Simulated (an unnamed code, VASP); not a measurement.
## One calculation of SnSe2, two programs

POSCAR

```
SnSe2
1.0
   -2.8422633962      2.8422633962      5.5658541894
    2.8422633962     -2.8422633962      5.5658541894
    2.8422633962      2.8422633962     -5.5658541894
Sn Se
2 4
Direct
    0.7500000000      0.2500000000      0.5000000000
    0.0000000000      0.0000000000      0.0000000000
    0.5193771699      0.0193771699      0.5000000000
    0.7693771699      0.7693771699      0.0000000000
    0.2306228301      0.2306228301      0.0000000000
    0.9806228301      0.4806228301      0.5000000000
```

The input INCAR.step1:

```
SYSTEM = SnSe2
PREC = Accurate
ENCUT = 520
ISMEAR = 0
SIGMA = 0.01
LREAL = .False.
LASPH = .True.
NELM = 100
NBANDS = 35
GGA = PE
ALGO = Normal
EDIFF = 1E-4
LWAVE = .True.
LCHARG = .False.
```

The input INCAR.step2:

```
SYSTEM = SnSe2
PREC = Accurate
ENCUT = 520
EDIFF = 1E-6
ISMEAR = 0
SIGMA = 0.01
LREAL = .False.
LASPH = .True.
NELM = 100
ALGO = Normal
ISIF = 2
LWAVE = .False.
LCHARG = .False.
METAGGA = R2SCAN
LMIXTAU = .True.
NBANDS = 35
ISTART = 1
```

File KPOINTS:

```
Automatic mesh
0
Gamma
  6 6 6
  0 0 0
```

Input for the unnamed code:

```yaml
crystal:
  lattice:
    - [-2.8422633962, 2.8422633962, 5.5658541894]
    - [2.8422633962, -2.8422633962, 5.5658541894]
    - [2.8422633962, 2.8422633962, -5.5658541894]
  atoms:
    - { symbol: Sn, position: [0.75, 0.25, 0.5] }
    - { symbol: Sn, position: [0.0, 0.0, 0.0] }
    - { symbol: Se, position: [0.5193771699, 0.0193771699, 0.5] }
    - { symbol: Se, position: [0.7693771699, 0.7693771699, 0.0] }
    - { symbol: Se, position: [0.2306228301, 0.2306228301, 0.0] }
    - { symbol: Se, position: [0.9806228301, 0.4806228301, 0.5] }
kpoints:
  mp_grid: { grid: [6, 6, 6] }
hamiltonian:
  xc: r2scan
scf:
  occupations: { method: fixed }
  n_extra_bands: 5
output:
  forces: true
  stress: true
  eigenvalues: true
```

Alike in both runs: task single point; functional r2SCAN; k mesh 6 × 6 × 6; no spin polarisation.

|  | VASP | unnamed code |
| --- | --- | --- |
| version | VASP 6.6.1 | unnamed code |
| potentials or method | VASP PAW PBE potentials, release 64 (Sn_d, Se) | plane waves, PAW |
| plane-wave cutoff (eV) | 520 | 500 |
| occupations | gaussian, width 0.01 eV | fixed |
| valence electrons in the cell | 52 | 92 |

The unnamed code gave:

```
gap on the k mesh at the Fermi level (eV)                     : 0.48
pressure (GPa)                                                : -1.6
traceless stress, the component that is largest in VASP (GPa) : -0.71
rms of the force components (eV/Å)                            : 0.098
```

**Question.** Estimate VASP's values.

**Answer.** gap on the k mesh at the Fermi level (eV): 0.48; pressure (GPa): -1.6; traceless stress, the component that is largest in VASP (GPa): -0.67; rms of the force components (eV/Å): 0.095.

VASP's potentials were made for PBE, not for r2SCAN. Atom by atom the forces differ by 0.003 eV/Å (rms over components). VASP's potentials hold 52 valence electrons a cell and the unnamed code's 92, so a difference there can come from the potentials and not from the codes.

Time and hardware:

|  | unnamed code | VASP |
| --- | --- | --- |
| wall time | 27 s | not given |
| run on | 2 threads | 1 core |
| processor | Arm Neoverse V1 | Intel Xeon 8259CL |
| launch command | `dft run input.yaml --threads 2 --pin off --max-ram 3686MiB --backend cpu --events-out ev --progress --plain --runs-dir out` | `mpirun -np 1 vasp_std > vasp.out` |

Each time is that of a single run on a host shared with other jobs, which can slow it. A time includes anything else that the run computed. The unnamed code was a development build.
